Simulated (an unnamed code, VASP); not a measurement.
Two plane-wave programs on AlGa3As4

Contents of POSCAR:

```
AlGa3As4
1.0
    5.6700339051      0.0000000000      0.0000000000
    0.0000000000      5.6700339051      0.0000000000
    0.0000000000      0.0000000000      5.6700339051
Al As Ga
1 4 3
Direct
    0.0000000000      0.0000000000      0.0000000000
    0.2497401046      0.2497401046      0.2497401046
    0.7502598954      0.7502598954      0.2497401046
    0.7502598954      0.2497401046      0.7502598954
    0.2497401046      0.7502598954      0.7502598954
    0.5000000000      0.5000000000      0.0000000000
    0.5000000000      0.0000000000      0.5000000000
    0.0000000000      0.5000000000      0.5000000000
```

INCAR.step1

```
  ALGO = Normal
  EDIFF = 1E-5
  ENCUT = 550
  GGA = PE
  GGA_COMPAT = F
  ISMEAR = 0
  LASPH = T
  LCHARG = F
  LREAL = F
  LWAVE = T
  NBANDS = 41
  NELM = 120
  PREC = Accurate
  SIGMA = 0.01
```

File INCAR.step2:

```
  ALGO = Normal
  EDIFF = 1E-6
  ENCUT = 550
  GGA_COMPAT = F
  ISIF = 2
  ISMEAR = 0
  ISTART = 1
  LASPH = T
  LCHARG = F
  LMIXTAU = T
  LREAL = F
  LWAVE = F
  METAGGA = R2SCAN
  NBANDS = 41
  NELM = 120
  PREC = Accurate
  SIGMA = 0.01
```

KPOINTS

```
k-points
0
Gamma
  4 4 4
```

Input for the unnamed code:

```yaml
crystal:
  lattice:
    - [5.6700339051, 0.0, 0.0]
    - [0.0, 5.6700339051, 0.0]
    - [0.0, 0.0, 5.6700339051]
  atoms:
    - { symbol: Al, position: [0.0, 0.0, 0.0] }
    - { symbol: As, position: [0.2497401046, 0.2497401046, 0.2497401046] }
    - { symbol: Ga, position: [0.5, 0.5, 0.0] }
    - { symbol: As, position: [0.7502598954, 0.7502598954, 0.2497401046] }
    - { symbol: Ga, position: [0.5, 0.0, 0.5] }
    - { symbol: As, position: [0.7502598954, 0.2497401046, 0.7502598954] }
    - { symbol: Ga, position: [0.0, 0.5, 0.5] }
    - { symbol: As, position: [0.2497401046, 0.7502598954, 0.7502598954] }
kpoints:
  mp_grid: { grid: [4, 4, 4] }
  band_path:
    path: [[0.0, 0.0, 0.0], [0.0, 0.5, 0.0], [0.5, 0.5, 0.0], [0.5, 0.5, 0.5]]
    npoints: 1
hamiltonian:
  xc: r2scan
scf:
  occupations: { method: fixed }
  n_extra_bands: 6
output:
  forces: true
  stress: true
  eigenvalues: true
  write_density: true
  write_potential: true
  elf: true
  volumetric_format: npy
```

Alike in both runs: task single point; functional r2SCAN; k mesh 4 × 4 × 4; no spin polarisation.

```csv
,VASP,unnamed code
version,VASP 6.6.1,unnamed code
potentials or method,"VASP PAW PBE potentials, release 64 (Al, As, Ga_d)","plane waves, PAW"
plane-wave cutoff (eV),550,500
occupations,"gaussian, width 0.01 eV",fixed
valence electrons in the cell,62,102
```

|  | VASP | unnamed code | unnamed code less VASP |
| --- | --- | --- | --- |
| gap on the k mesh at the Fermi level (eV) | 1.28 | 1.30 | +0.016 |
| pressure (GPa) | 0.0 | 0.0 | -0.03 |
| rms of the force components (eV/Å) | 0.005 | 0.002 | -0.0028 |

VASP's potentials were made for PBE, not for r2SCAN. VASP's potentials hold 62 valence electrons a cell and the unnamed code's 102, so a difference there can come from the potentials and not from the codes.

Cost of the runs:

- unnamed code: 10 s of wall time on 2 threads of an AMD EPYC 7R13 (Zen 3), started by `dft run input.yaml --threads 2 --pin off --max-ram 29491MiB --backend cpu --events-out ev --progress --plain --runs-dir out`.

Each run was timed once on a host shared with other jobs, which can slow it. A run may also have computed things that aren't shown. The unnamed code was a development build.
